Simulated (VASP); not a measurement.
Wanted: the native input for a VASP 6.6.1 run.

```yaml
Task: single point
Functional: PBE
Dispersion: D3(BJ)
Potentials_or_basis: VASP PAW PBE potentials, release 64 (C, O)
Cutoff: 520 eV
k_mesh: 1 × 1 × 1
Occupations: fermi-dirac, width 0.05 eV
Spin: no spin polarisation
Dipole_correction: no
Further_INCAR_settings: ALGO = Normal; EDIFF = 1e-06; NBANDS = 63
```

The structure of CO2 lies in POSCAR:

```
CO2
1.0
    7.3434200000      0.0000000000      0.0000000000
    0.0000000000      7.3434200000      0.0000000000
    0.0000000000      0.0000000000      7.3434200000
C O
6 12
Direct
    0.2924114377      0.3313306334      0.3862233128
    0.6211819561      0.1651274202      0.9120818365
    0.1283734282      1.0027480384      0.8219603400
    0.2015409714      0.5097488636      0.8785552236
    0.8306211547      0.5640696024      0.2898649403
    0.1212105531      0.8922273273      0.3472087937
    0.1952360072      0.2682265212      0.2699287253
    0.4070038211      0.3783795561      0.4879606505
    0.5627486920      0.1801612872      1.0612630082
    0.6530063649      0.1478194084      0.7522108228
    0.2573868851      0.9720130402      0.7329418718
    0.0154832489      1.0389300898      0.9247326178
    0.3343401303      0.5643828080      0.9518997960
    0.0662906384      0.4749966637      0.7970809241
    0.7443125955      0.4880287387      0.3960143911
    0.8999349077      0.6350991772      0.1619408940
    0.2825658889      0.8845605998      0.3532005523
   -0.0366995215      0.9185638299      0.3449074137
```

One way to write it, as run:

INCAR

```
ALGO     = Normal         # electronic algorithm
EDIFF    = 1E-6           # SCF threshold, eV
ENCUT    = 520            # plane-wave cutoff, eV
GGA      = PE             # functional
GGA_COMPAT= False        
ISIF     = 2              # what is computed and relaxed
ISMEAR   = -1             # smearing method
IVDW     = 12             # dispersion correction
LASPH    = True           # aspherical terms in the spheres
LCHARG   = False          # write CHGCAR
LREAL    = False          # projectors in reciprocal space
LWAVE    = False          # write WAVECAR
NBANDS   = 63             # bands
NELM     = 120            # most SCF steps
PREC     = Accurate       # precision mode
SIGMA    = 0.05           # smearing width, eV
```

KPOINTS

```
k-points
0
Gamma
  1 1 1
```

Potentials or basis: VASP PAW PBE potentials, release 64 (C, O).

Command:

```sh
$ cat potpaw_PBE.64/C/POTCAR potpaw_PBE.64/O/POTCAR > POTCAR
$ mpirun -np 1 vasp_gam > vasp.out
```

It gave:

| Property | Result |
| --- | --- |
| Pressure | -0.4 GPa |
| Largest force | 3.599 eV/Å |
| Dispersion energy per atom | -0.045 eV |

Caveat: the k points lie up to 0.86 Å⁻¹ apart, too coarse for converged energies, forces and pressures.

It took 56 s on 1 thread of Intel Xeon 8481C, with other jobs on the host, peak memory 0.38 GiB.
